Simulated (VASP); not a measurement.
Here is a VASP 6.6.1 calculation.

File INCAR:

```
PREC = Accurate
ENCUT = 520
EDIFF = 1E-6
ISMEAR = 0
SIGMA = 0.1
LREAL = False
LASPH = True
NELM = 100
ALGO = Fast
ISIF = 2
LWAVE = False
LCHARG = True
GGA = PS
LELF = True
LVHAR = True
NBANDS = 31
```

The input KPOINTS:

```
Automatic mesh
0
Gamma
  12 12 12
```

File POSCAR:

```
Cr3Pd
1.0
    3.9793075400      0.0000000000      0.0000000000
    0.0000000000      3.9793075400      0.0000000000
    0.0000000000      0.0000000000      3.9793075400
Cr Pd
3 1
Direct
    0.0000000000      0.5000000000      0.5000000000
    0.5000000000      0.0000000000      0.5000000000
    0.5000000000      0.5000000000      0.0000000000
    0.0000000000      0.0000000000      0.0000000000
```

Potentials or basis: VASP PAW PBE potentials, release 64 (Cr_pv, Pd).

Launch:

```bash
$ cat potpaw_PBE.64/Cr_pv/POTCAR potpaw_PBE.64/Pd/POTCAR > POTCAR
$ mpirun -np 1 vasp_std > vasp.out
```

Task: Estimate the band gap on the k mesh.

Result: Zero (bands 23 and 24 overlap by 1.58 eV).

Task: Predict the pressure.

Result: -37.0 GPa.

Caveat: the cell stands under tension; the PAW data sets were made with another functional, which shifts forces and pressure a little; the run has no spin polarisation. Spin polarisation is off, so any magnetic state and its effect on volume and gap are missing.

Timing: the PBEsol single point behind this (4 atoms in its input) took 5.8 min (wall time) on one MPI rank of Intel Xeon 8481C. The host was shared, so the time is rough.
